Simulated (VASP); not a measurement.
Here is a VASP 6.6.1 calculation.

File POSCAR:

```
Pt
1.0
    0.0000000000      1.9600000000      1.9600000000
    1.9600000000      0.0000000000      1.9600000000
    1.9600000000      1.9600000000      0.0000000000
Pt
1
Direct
    0.0000000000      0.0000000000      0.0000000000
```

The input INCAR.step1:

```
SYSTEM = Pt
ALGO = Normal
EDIFF = 1E-5
EDIFFG = -0.005
ENCUT = 550
GGA = PE
GGA_COMPAT = .FALSE.
IBRION = 2
ISIF = 3
ISMEAR = -1
LASPH = .TRUE.
LCHARG = .FALSE.
LREAL = .FALSE.
LWAVE = .TRUE.
NELM = 120
NELMIN = 4
NSW = 100
PREC = Accurate
SIGMA = 0.05
```

Contents of INCAR.step2:

```
SYSTEM = Pt
ALGO = Normal
EDIFF = 1E-7
EDIFFG = -0.01
ENCUT = 550
GGA_COMPAT = .FALSE.
IBRION = 2
ISIF = 3
ISMEAR = -1
ISTART = 1
LASPH = .TRUE.
LCHARG = .FALSE.
LMIXTAU = .TRUE.
LREAL = .FALSE.
LWAVE = .FALSE.
METAGGA = R2SCAN
NELM = 120
NELMIN = 4
NSW = 50
PREC = Accurate
SIGMA = 0.05
```

KPOINTS

```
k-points
0
G
  10 10 10
  0 0 0
```

Potentials or basis: VASP PAW PBE potentials, release 64 (Pt).

The run is started by

```bash
$ cat potpaw_PBE.64/Pt/POTCAR > POTCAR
$ cp INCAR.step1 INCAR
$ mpirun -np 1 vasp_std > vasp.out
$ cp INCAR.step2 INCAR
$ mpirun -np 1 vasp_std > vasp.out
```

Q: Predict the band gap on the k mesh.

A: Zero (bands 5 and 6 overlap by 2.29 eV).

Q: Estimate the relaxed cell.

A: a = 2.789 Å, b = 2.789 Å, c = 2.789 Å, α = 60.00°, β = 60.00°, γ = 60.00°.

Final structure:
```yaml
crystal:
  lattice:
    - [0.00000, 1.97233, 1.97233]
    - [1.97233, 0.00000, 1.97233]
    - [1.97233, 1.97233, 0.00000]
  atoms:
    - { symbol: Pt, position: [0.00000, 0.00000, 0.00000] }
```

Caveat: spin-orbit coupling is left out, which moves the levels of the heavy elements.

Cost: the r2SCAN cell relaxation behind this took 3.1 min on one MPI rank of Intel Xeon 8259CL. The host was shared, so the time is rough.
